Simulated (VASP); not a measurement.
# Ti: single point with PBEsol

Crystal: Ti.

```xyz
3
Lattice="4.5691 0.0000 0.0000 -2.2845 3.9570 0.0000 0.0000 0.0000 3.0669" Properties=species:S:1:pos:R:3 pbc="T T T"
Ti    0.0000    0.0000    0.0000
Ti    0.0000    2.6380    1.5334
Ti    2.2846    1.3190    1.5334
```

This isn't the form of Ti at room conditions, which is hcp.

```json
{"Program": "VASP 6.6.1", "Task": "single point", "Functional": "PBEsol", "Potentials or basis": "VASP PAW PBE potentials, release 64 (Ti_sv)", "Cutoff": "550 eV", "k mesh": "12 × 12 × 14", "Occupations": "gaussian, width 0.15 eV", "Spin": "no spin polarisation", "Dipole correction": "no", "Second try": "not_converged", "Further INCAR settings": "ALGO = All; EDIFF = 1e-06; NBANDS = 25"}
```

```json
{
  "Pressure": "-11.1 GPa",
  "Band gap on the k mesh": "zero (bands 18 and 19 overlap by 0.50 eV)"
}
```

Stress tensor (GPa, compression positive):
```
 -7.23   0.00   0.00
  0.00  -7.23   0.00
  0.00   0.00 -18.83
```

Levels at points of the mesh, in eV from the Fermi level:
| k point | band 15 | band 16 | band 17 | band 18 | band 19 | band 20 | band 21 | band 22 |
| --- | --- | --- | --- | --- | --- | --- | --- | --- |
| (0.00, 0.00, 0.00) | -0.61 | -0.61 | -0.49 | -0.49 | 0.36 | 1.00 | 1.23 | 1.23 |
| (0.50, 0.00, 0.00) | -2.43 | -0.38 | -0.20 | -0.18 | 0.21 | 0.39 | 0.79 | 1.26 |
| (0.00, 0.00, 0.50) | -1.86 | -1.86 | -1.49 | -1.49 | 1.01 | 1.01 | 1.23 | 1.23 |
| (0.50, 0.00, 0.50) | -1.44 | -1.05 | -0.92 | -0.77 | 0.39 | 0.54 | 0.62 | 0.84 |

Wall time 55 s on 4 MPI ranks on Intel(R) Xeon(R) 6975P-C (Granite Rapids), on a shared host, peak memory 0.47 GiB a rank.

Caveat: the stress differs along the axes, from -19 to -7 GPa; the PAW data sets were made with another functional, which shifts forces and pressure a little.
